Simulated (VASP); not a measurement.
Wanted: the native input for a VASP 6.6.1 run.

| Quantity | Value |
| --- | --- |
| Task | single point |
| Functional | PBE |
| Potentials or basis | VASP PAW PBE potentials, release 64 (Al, N) |
| Cutoff | 600 eV |
| k mesh | 1 × 1 × 1, shifted |
| Occupations | gaussian, width 0.01 eV |
| Spin | no spin polarisation |
| Dipole correction | no |
| Further INCAR settings | LREAL = Auto; ALGO = Normal; EDIFF = 1e-06; NBANDS = 186 |

The structure of AlN lies in POSCAR:

```
AlN
1.0
    9.3892708692      0.0000000866      0.0000000000
   -4.6946355096      8.1313470524      0.0000000000
    0.0000000000      0.0000000000     10.0348065929
Al N
36 36
Direct
    0.2222222222      0.1111111111      0.2496176869
    0.1111111111      0.2222222222      0.4996176869
    0.2222222222      0.1111111111      0.7496176869
    0.1111111111      0.2222222222      0.9996176869
    0.2222222222      0.4444444444      0.2496176869
    0.1111111111      0.5555555556      0.4996176869
    0.2222222222      0.4444444444      0.7496176869
    0.1111111111      0.5555555556      0.9996176869
    0.2222222222      0.7777777778      0.2496176869
    0.1111111111      0.8888888889      0.4996176869
    0.2222222222      0.7777777778      0.7496176869
    0.1111111111      0.8888888889      0.9996176869
    0.5555555556      0.1111111111      0.2496176869
    0.4444444444      0.2222222222      0.4996176869
    0.5555555556      0.1111111111      0.7496176869
    0.4444444444      0.2222222222      0.9996176869
    0.5555555556      0.4444444444      0.2496176869
    0.4444444444      0.5555555556      0.4996176869
    0.5555555556      0.4444444444      0.7496176869
    0.4444444444      0.5555555556      0.9996176869
    0.5555555556      0.7777777778      0.2496176869
    0.4444444444      0.8888888889      0.4996176869
    0.5555555556      0.7777777778      0.7496176869
    0.4444444444      0.8888888889      0.9996176869
    0.8888888889      0.1111111111      0.2496176869
    0.7777777778      0.2222222222      0.4996176869
    0.8888888889      0.1111111111      0.7496176869
    0.7777777778      0.2222222222      0.9996176869
    0.8888888889      0.4444444444      0.2496176869
    0.7777777778      0.5555555556      0.4996176869
    0.8888888889      0.4444444444      0.7496176869
    0.7777777778      0.5555555556      0.9996176869
    0.8888888889      0.7777777778      0.2496176869
    0.7777777778      0.8888888889      0.4996176869
    0.8888888889      0.7777777778      0.7496176869
    0.7777777778      0.8888888889      0.9996176869
    0.2222222222      0.1111111111      0.4403823131
    0.1111111111      0.2222222222      0.1903823131
    0.2222222222      0.1111111111      0.9403823131
    0.1111111111      0.2222222222      0.6903823131
    0.2222222222      0.4444444444      0.4403823131
    0.1111111111      0.5555555556      0.1903823131
    0.2222222222      0.4444444444      0.9403823131
    0.1111111111      0.5555555556      0.6903823131
    0.2222222222      0.7777777778      0.4403823131
    0.1111111111      0.8888888889      0.1903823131
    0.2222222222      0.7777777778      0.9403823131
    0.1111111111      0.8888888889      0.6903823131
    0.5555555556      0.1111111111      0.4403823131
    0.4444444444      0.2222222222      0.1903823131
    0.5555555556      0.1111111111      0.9403823131
    0.4444444444      0.2222222222      0.6903823131
    0.5555555556      0.4444444444      0.4403823131
    0.4444444444      0.5555555556      0.1903823131
    0.5555555556      0.4444444444      0.9403823131
    0.4444444444      0.5555555556      0.6903823131
    0.5555555556      0.7777777778      0.4403823131
    0.4444444444      0.8888888889      0.1903823131
    0.5555555556      0.7777777778      0.9403823131
    0.4444444444      0.8888888889      0.6903823131
    0.8888888889      0.1111111111      0.4403823131
    0.7777777778      0.2222222222      0.1903823131
    0.8888888889      0.1111111111      0.9403823131
    0.7777777778      0.2222222222      0.6903823131
    0.8888888889      0.4444444444      0.4403823131
    0.7777777778      0.5555555556      0.1903823131
    0.8888888889      0.4444444444      0.9403823131
    0.7777777778      0.5555555556      0.6903823131
    0.8888888889      0.7777777778      0.4403823131
    0.7777777778      0.8888888889      0.1903823131
    0.8888888889      0.7777777778      0.9403823131
    0.7777777778      0.8888888889      0.6903823131
```

These files were run (other wordings do the same):

INCAR

```
  PREC = Accurate
  ENCUT = 600
  EDIFF = 1E-6
  ISMEAR = 0
  SIGMA = 0.01
  LREAL = Auto
  LASPH = True
  NELM = 120
  ALGO = Normal
  ISIF = 2
  LWAVE = False
  LCHARG = True
  GGA = PE
  LELF = True
  LVHAR = True
  NBANDS = 186
  GGA_COMPAT = False
```

KPOINTS

```
Automatic mesh
0
Gamma
  1 1 1
  0.25 0.25 0.25
```

Potentials or basis: VASP PAW PBE potentials, release 64 (Al, N).

Launch:

```console
$ cat potpaw_PBE.64/Al/POTCAR potpaw_PBE.64/N/POTCAR > POTCAR
$ mpirun -np 1 vasp_std > vasp.out
```

Results of the run:

```
Pressure               : -0.4 GPa
Largest force          : 0.022 eV/Å
Band gap on the k mesh : 5.43 eV
```

Caveat: the k points lie up to 0.77 Å⁻¹ apart; a shifted mesh leaves out Γ, where band edges can lie.

It took 12 min on 1 thread of Oxide Virtual Turin-like Processor, with other jobs on the host, peak memory 0.94 GiB.
